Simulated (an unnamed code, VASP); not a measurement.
Two plane-wave programs on GaP2

```
Ga P
1.0
    -3.68908    3.68908    2.30947
     3.68908   -3.68908    2.30947
     3.68908    3.68908   -2.30947
Ga P
2 4
Direct
  0.75000 0.25000 0.50000
  0.00000 0.00000 0.00000
  0.37500 0.55912 0.68412
  0.30912 0.12500 0.68412
  0.87500 0.69088 0.31588
  0.44088 0.62500 0.31588
```

Change from the starting cell: species swapped into the CdAs2 type (I4_122, No. 98).

Alike in both runs: functional PBE; k mesh 8 × 8 × 8; occupations gaussian, width 0.1 eV; no spin polarisation.

The unnamed code relaxed the structure, and its values are those at the end. VASP's run is a single point on that final structure, the one shown.

|  | VASP | unnamed code |
| --- | --- | --- |
| version | VASP 6.6.1 | unnamed code |
| potentials or method | VASP PAW PBE potentials, release 64 (Ga_d, P) | scalar-relativistic, plane waves, PAW |
| plane-wave cutoff (eV) | 520 | 420 |
| valence electrons in the cell | 46 | 46 |

VASP gave:

- gap on the k mesh at the Fermi level (eV): none
- pressure (GPa): -0.1
- rms of the force components (eV/Å): 0.022

**Question.** What did the unnamed code give for the same quantities?

**Answer.** gap on the k mesh at the Fermi level (eV): none; pressure (GPa): 0.0; rms of the force components (eV/Å): 0.002.

A gap of «none» marks a metal or a gap that the smearing closes.

Cost of the runs:

- unnamed code: 60 s of wall time on 1 thread of an Intel Xeon 6975P-C (Granite Rapids), started by `dft run input.yaml --threads 1 --pin off --max-ram 2560MiB --backend cpu --events-out ev --progress --plain --runs-dir out`.

Each time is that of a single run on a host shared with other jobs, which can slow it. The unnamed code's time covers its whole relaxation, of 5 steps. The unnamed code was a development build.
